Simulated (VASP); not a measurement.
Set up this calculation in VASP 6.6.1, as the native input.

* Task: single point
* Functional: PBEsol
* Potentials or basis: VASP PAW PBE potentials, release 64 (H)
* Cutoff: 500 eV
* k mesh: 8 × 8 × 8
* Occupations: gaussian, width 0.1 eV
* Spin: no spin polarisation
* Dipole correction: no
* Further INCAR settings: ALGO = Normal; EDIFF = 1e-06; NBANDS = 8

The structure of H lies in POSCAR:

```
H
1.0
   -1.6948509901      1.6948509901      2.0650944437
    1.6948509901     -1.6948509901      2.0650944437
    1.6948509901      1.6948509901     -2.0650944437
H
2
Direct
    0.9082202535      0.9082202535      0.0000000000
    0.0917797465      0.0917797465      0.0000000000
```

One way to write it, as run:

INCAR

```
  ALGO = Normal
  EDIFF = 1E-6
  ENCUT = 500
  GGA = PS
  GGA_COMPAT = F
  ISIF = 2
  ISMEAR = 0
  LASPH = T
  LCHARG = F
  LREAL = F
  LWAVE = F
  NBANDS = 8
  NELM = 120
  PREC = Accurate
  SIGMA = 0.1
```

KPOINTS

```
k-points
0
Gamma
  8 8 8
```

Potentials or basis: VASP PAW PBE potentials, release 64 (H).

The run is started by

```sh
$ cat potpaw_PBE.64/H/POTCAR > POTCAR
$ mpirun -np 1 vasp_std > vasp.out
```

Results of the run:

The pressure is 0.0 GPa. The largest force is 0.050 eV/Å and the band gap on the k mesh is 8.58 eV (least direct gap 9.42 eV).

Caveat: this functional lacks dispersion, which holds the molecules together, so the pressure and a relaxed volume are unreliable; the PAW data sets were made with another functional, which shifts forces and pressure a little.

Wall time 6.2 s on 1 thread of Intel Xeon 8481C, on a shared host, peak memory 0.13 GiB.
